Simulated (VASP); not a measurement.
ZrH5:

```
CELL_PARAMETERS angstrom
2.27497 1.31346 3.36112
-2.27497 1.31346 3.36112
0.00000 -2.62691 3.36112
ATOMIC_POSITIONS crystal
Zr 0.50000 0.50000 0.50000
H 0.50000 0.50000 0.00000
H 0.00000 0.50000 0.50000
H 0.50000 0.00000 0.50000
H 0.24633 0.24633 0.24633
H 0.75367 0.75367 0.75367
```

The cell was generated, and may not be a known phase.

| Quantity | Value |
| --- | --- |
| Program | VASP 6.6.1 |
| Task | relaxation of cell and atoms |
| Functional | PBE |
| Potentials or basis | VASP PAW PBE potentials, release 64 (Zr_sv, H) |
| Cutoff | 500 eV |
| k mesh | 4 × 4 × 4 |
| Occupations | gaussian, width 0.2 eV |
| Spin | no spin polarisation |

At the start: pressure -14.6 GPa; volume 10.04 Å³/atom.

Question: How do energy, volume and symmetry change on relaxing?

Answer: Over 4 steps the energy falls by 145.0 meV/atom and the volume is 7.79 Å³/atom (-22.5 %); space group R-3m (No. 166, to 0.1 Å) before and after.

The path:
```tsv
step	energy change (eV)	largest force (eV/Å)	pressure (GPa)	volume (Å³)
1	0.0000	0.1055	-14.59	60.26
2	-0.6672	0.0894	-8.84	52.61
3	-0.8611	0.0178	-2.12	47.99
4	-0.8698	0.0102	0.38	46.73
```

Final structure:
```yaml
crystal:
  lattice:
    - [2.13996, 1.23550, 2.94545]
    - [-2.13996, 1.23550, 2.94545]
    - [0.00000, -2.47101, 2.94545]
  atoms:
    - { symbol: Zr, position: [0.50000, 0.50000, 0.50000] }
    - { symbol: H, position: [0.50000, 0.50000, 0.00000] }
    - { symbol: H, position: [0.00000, 0.50000, 0.50000] }
    - { symbol: H, position: [0.50000, 0.00000, 0.50000] }
    - { symbol: H, position: [0.24729, 0.24729, 0.24729] }
    - { symbol: H, position: [0.75271, 0.75271, 0.75271] }
```

Caveat: the k points lie up to 0.46 Å⁻¹ apart in the final cell, too coarse for converged energies and pressures of a metal; the volume moved by over 15 % at a fixed basis, so the end points are rough; an odd number of electrons without spin polarisation forces a metal; a magnetic or distorted state may lie lower.

Cost: the PBE cell relaxation behind this (6 atoms in its input) took 44 s of wall time on one MPI rank of Intel Xeon 8481C. Launch command: `mpirun -np 1 vasp_std > vasp.out`. The host was shared with other jobs, which can slow a run.
